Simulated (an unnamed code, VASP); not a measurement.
## In2TeO2 in VASP and in the unnamed code

Contents of INCAR:

```
SYSTEM = In2TeO2
PREC = Accurate
ENCUT = 600
EDIFF = 1E-7
ISMEAR = 0
SIGMA = 0.1
LREAL = .False.
LASPH = .True.
NELM = 60
ALGO = Normal
ISIF = 3
LWAVE = .False.
LCHARG = .False.
GGA = PE
IBRION = 2
NSW = 90
EDIFFG = -0.04
```

KPOINTS

```
regular mesh
0
Gamma
  4 4 4
  0 0 0
```

File POSCAR:

```
In2TeO2
1.0
    4.5003012400      0.0000000000      0.0000000000
    0.0000000000      4.5003012400      0.0000000000
    0.0000000000      0.0000000000      5.9239464000
In Te O
2 1 2
Direct
    0.0000000000      0.0000000000      0.8004285600
    0.0000000000      0.0000000000      0.1995714400
    0.5000000000      0.5000000000      0.5000000000
    0.5000000000      0.5000000000      0.0000000000
    0.0000000000      0.0000000000      0.5000000000
```

Input for the unnamed code:

```yaml
crystal:
  lattice:
    - [4.50030124, 0.0, 0.0]
    - [0.0, 4.50030124, 0.0]
    - [0.0, 0.0, 5.9239464]
  atoms:
    - { symbol: In, position: [0.0, 0.0, 0.80042856] }
    - { symbol: In, position: [0.0, 0.0, 0.19957144] }
    - { symbol: Te, position: [0.5, 0.5, 0.5] }
    - { symbol: O, position: [0.5, 0.5, 0.0] }
    - { symbol: O, position: [0.0, 0.0, 0.5] }
basis:
  ecutwfc: 420
kpoints:
  mp_grid: { grid: [4, 4, 4] }
hamiltonian:
  xc: pbe
scf:
  occupations: { method: gaussian, width: 0.1 }
  lower_state_search: "off"
output:
  forces: true
  stress: true
  eigenvalues: true
relax:
  adjacent_minimum: "off"
  f_tol: 0.04
  max_steps: 70
  cell: { stress_tol: 0.4 }
```

Alike in both runs: task relaxation of cell and atoms; functional PBE; k mesh 4 × 4 × 4; occupations gaussian, width 0.1 eV; no spin polarisation.

```csv
,VASP,unnamed code
version,VASP 6.6.1,unnamed code
potentials or method,"VASP PAW PBE potentials, release 64 (In_d, Te, O)","scalar-relativistic, plane waves, PAW"
plane-wave cutoff (eV),600,420
valence electrons in the cell,44,54
```

|  | VASP | unnamed code | unnamed code less VASP |
| --- | --- | --- | --- |
| gap on the k mesh at the Fermi level, each at its own relaxed structure (eV) | none | none | - |
| relaxed volume (Å³/atom) | 18.86 | 20.62 | +1.765 |
| relaxed length of the cell vector where the two differ most in proportion (Å) | 8.543 | 9.743 | +1.2006 |

A gap of «none» marks a metal or a gap that the smearing closes. One of these differences is far larger than is usual between the two programs; its cause wasn't traced. VASP's potentials hold 44 valence electrons a cell and the unnamed code's 54, so a difference there can come from the potentials and not from the codes.

Neither program's run includes spin-orbit coupling. Noted on VASP's run: the volume moved by over 15 %.

Time and hardware:

- unnamed code: 229 s of wall time on 1 thread of an Intel Xeon at 2.5 GHz (Skylake/Cascade Lake), started by `dft run input.yaml --threads 1 --pin off --max-ram 2560MiB --backend cpu --events-out ev --progress --plain --runs-dir out`.

Each run was timed once on a host shared with other jobs, which can slow it. The unnamed code's time covers its whole relaxation, of 25 steps. The unnamed code was a development build. These times show the scale of the cost.
